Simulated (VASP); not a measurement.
Input of a VASP 6.6.1 run:

File INCAR:

```
SYSTEM = Te2W
PREC = Accurate ; ENCUT = 400
EDIFF = 1E-6 ; ISMEAR = 0
SIGMA = 0.02 ; LREAL = .False.
LASPH = .True. ; NELM = 120
ALGO = Normal ; ISIF = 2
LWAVE = .False. ; LCHARG = .False.
LDIPOL = .True. ; IDIPOL = 3
DIPOL = 0.5 0.5 0.500 ; GGA = PE
IVDW = 12 ; NBANDS = 20
GGA_COMPAT = .False. ; NELMDL = -8
```

File KPOINTS:

```
regular mesh
0
Gamma
  9 9 1
  0 0 0
```

File POSCAR:

```
Te2W
1.0
    3.4510000000      0.0000000000      0.0000000000
   -1.7255000000      2.9886536685      0.0000000000
    0.0000000000      0.0000000000     32.0000000000
W Te
1 2
Direct
    0.0000000000      0.0000000000      0.5000000000
    0.3333333333      0.6666666667      0.5582343750
    0.3333333333      0.6666666667      0.4417656250
```

Potentials or basis: VASP PAW PBE potentials, release 64 (W_sv, Te).

Launch:

```sh
$ cat potpaw_PBE.64/W_sv/POTCAR potpaw_PBE.64/Te/POTCAR > POTCAR
$ mpirun -np 1 vasp_std > vasp.out
```

(1) What does it give for the band gap on the k mesh?

(2) What does it give for the dispersion energy per atom?

(3) Predict the largest force.

Results:

(1) 1.27 eV (least direct gap 1.43 eV).

(2) -0.399 eV.

(3) 0.204 eV/Å.

Caveat: spin-orbit coupling is left out, which moves the levels of the heavy elements.

Cost: the PBE+D3(BJ) single point behind this (3 atoms in its input) took 2.2 min on one MPI rank of Intel Xeon 8481C. The host was shared with other jobs.
